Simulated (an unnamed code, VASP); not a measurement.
Si4C: VASP beside the unnamed code

```
Si C
1.0
    -2.22772    2.22772    3.20055
     2.22772   -2.22772    3.20055
     2.22772    2.22772   -3.20055
Si C
4 1
Direct
  0.50000 0.00000 0.50000
  0.00000 0.50000 0.50000
  0.70622 0.70622 0.00000
  0.29378 0.29378 0.00000
  0.00000 0.00000 0.00000
```

Alike in both runs: functional PBE; k mesh 5 × 5 × 5; occupations gaussian, width 0.2 eV; no spin polarisation.

The unnamed code relaxed the structure, and its values are those at the end. VASP's run is a single point on that final structure, the one shown.

|  | VASP | unnamed code |
| --- | --- | --- |
| version | VASP 6.6.1 | unnamed code |
| potentials or method | VASP PAW PBE potentials, release 64 (Si, C) | scalar-relativistic, plane waves, PAW |
| plane-wave cutoff (eV) | 600 | 420 |
| valence electrons in the cell | 20 | 20 |

```csv
,VASP,unnamed code,unnamed code less VASP
gap on the k mesh at the Fermi level (eV),none,none,-
pressure (GPa),-0.1,0.0,+0.06
rms of the force components (eV/Å),0.003,0.004,+0.0011
```

A gap of «none» marks a metal or a gap that the smearing closes.

Cost of the runs:

|  | VASP | unnamed code |
| --- | --- | --- |
| wall time | not given | 11 s |
| run on | 1 core | 1 thread |
| processor | Intel Xeon 8481C | Intel Xeon at 2.7 GHz |
| launch command | `mpirun -np 1 vasp_std > vasp.out` | `dft run input.yaml --threads 1 --pin off --max-ram 2560MiB --backend cpu --events-out ev --progress --plain --runs-dir out` |

Each time is that of a single run on a shared host, so it is rough. The unnamed code's time covers its whole relaxation, of 7 steps. The unnamed code was a development build. These times show the scale of the cost.
